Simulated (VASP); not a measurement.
CsCl: single point with PBEsol

The system is CsCl.

```
Cs Cl
1.0
     0.00000    3.79080    3.51000
     3.79080    0.00000    3.51000
     3.79080    3.79080    0.00000
Cs Cl
1 1
Direct
  0.00000 0.00000 0.00000
  0.50000 0.50000 0.50000
```

This cell differs from its parent crystal: strain +0.080 along x and y, +0.000 along z.

```json
{"Program": "VASP 6.6.1", "Task": "single point", "Functional": "PBEsol", "Potentials or basis": "VASP PAW PBE potentials, release 64 (Cs_sv, Cl)", "Cutoff": "500 eV", "k mesh": "6 × 6 × 6", "Occupations": "gaussian, width 0.05 eV", "Spin": "no spin polarisation", "Dipole correction": "no", "Further INCAR settings": "ALGO = Normal; EDIFF = 1e-06; NBANDS = 15"}
```

```json
{
  "Pressure": "-1.6 GPa",
  "Band gap on the k mesh": "4.33 eV"
}
```

Stress tensor (GPa, compression positive):
```
-1.82  0.00  0.00
 0.00 -1.82  0.00
 0.00  0.00 -1.22
```

Levels at points of the mesh, in eV from the valence-band top:
| k point | band 5 | band 6 | band 7 | band 8 | band 9 | band 10 | band 11 | band 12 |
| --- | --- | --- | --- | --- | --- | --- | --- | --- |
| (0.00, 0.00, 0.00) | -6.10 | -0.08 | -0.08 | 0.00 | 4.33 | 6.67 | 6.67 | 7.03 |
| (0.50, 0.00, 0.00) | -6.07 | -0.55 | -0.31 | -0.28 | 6.39 | 7.06 | 7.98 | 8.22 |
| (0.50, 0.50, 0.00) | -6.22 | -0.11 | -0.11 | -0.06 | 5.41 | 6.73 | 8.46 | 8.48 |
| (0.50, 0.00, 0.50) | -6.16 | -0.18 | -0.11 | -0.01 | 5.49 | 6.58 | 8.16 | 8.38 |

Run time: 32 s on 1 thread of Intel(R) Xeon(R) 6975P-C (Granite Rapids), with other jobs on the host, peak memory 0.25 GiB.

Caveat: the cell differs from its parent crystal (strain +0.080 along x and y, +0.000 along z); the PAW data sets were made with another functional, which shifts forces and pressure a little; spin-orbit coupling is left out, which moves the levels of the heavy elements. A k mesh can miss the band edges.
